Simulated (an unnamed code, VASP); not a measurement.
One calculation of IrRh5, two programs

```xyz
12
Lattice="2.7136 0.0000 0.0000 0.0000 5.4271 0.0000 0.0000 0.0000 11.5064" Properties=species:S:1:pos:R:3 pbc="T T T"
Ir    0.0000    2.7136    0.0000
Ir    0.0000    0.0000    0.0000
Rh    0.0000    2.7136    7.6570
Rh    0.0000    0.0000    7.6570
Rh    1.3568    1.3568    9.5961
Rh    1.3568    4.0703    9.5961
Rh    1.3568    1.3568    1.9102
Rh    1.3568    4.0703    1.9102
Rh    0.0000    0.0000    3.8494
Rh    0.0000    2.7136    3.8494
Rh    1.3568    1.3568    5.7532
Rh    1.3568    4.0703    5.7532
```

Alike in both runs: task single point; functional PBE; k mesh 8 × 4 × 2; occupations gaussian, width 0.2 eV; no spin polarisation.

|  | VASP | unnamed code |
| --- | --- | --- |
| version | VASP 6.6.1 | unnamed code |
| potentials or method | VASP PAW PBE potentials, release 64 (Ir, Rh_pv) | scalar-relativistic, plane waves, PAW |
| plane-wave cutoff (eV) | 500 | 420 |
| valence electrons in the cell | 168 | 204 |

```tsv
	VASP	unnamed code	unnamed code less VASP
gap on the k mesh at the Fermi level (eV)	none	none	-
pressure (GPa)	0.6	0.5	-0.15
traceless stress, the component that is largest in VASP (GPa)	-0.26	-0.25	+0.003
rms of the force components (eV/Å)	0.004	0.008	+0.0043
```

Atom by atom the forces differ by 0.010 eV/Å (rms over components). A gap of «none» marks a metal or a gap that the smearing closes. With one functional, cell and mesh, what is left measures potentials, basis and numerics. VASP's potentials hold 168 valence electrons a cell and the unnamed code's 204, so a difference there can come from the potentials and not from the codes.

Neither program's run includes spin-orbit coupling.

Run times:

|  | VASP | unnamed code |
| --- | --- | --- |
| wall time | not given | 18 s |
| run on | 4 cores (one MPI rank each) | 1 thread |
| processor | AMD EPYC 7R43 (Zen 3) | Intel Xeon Platinum 8488C (Sapphire Rapids) |
| launch command | `mpirun -np 4 vasp_std > vasp.out` | `dft run input.yaml --threads 1 --pin off --max-ram 2560MiB --backend cpu --events-out ev --progress --plain --runs-dir out` |

Each run was timed once on a shared host, so it is rough. A run may also have computed things that aren't shown. The unnamed code was a development build.
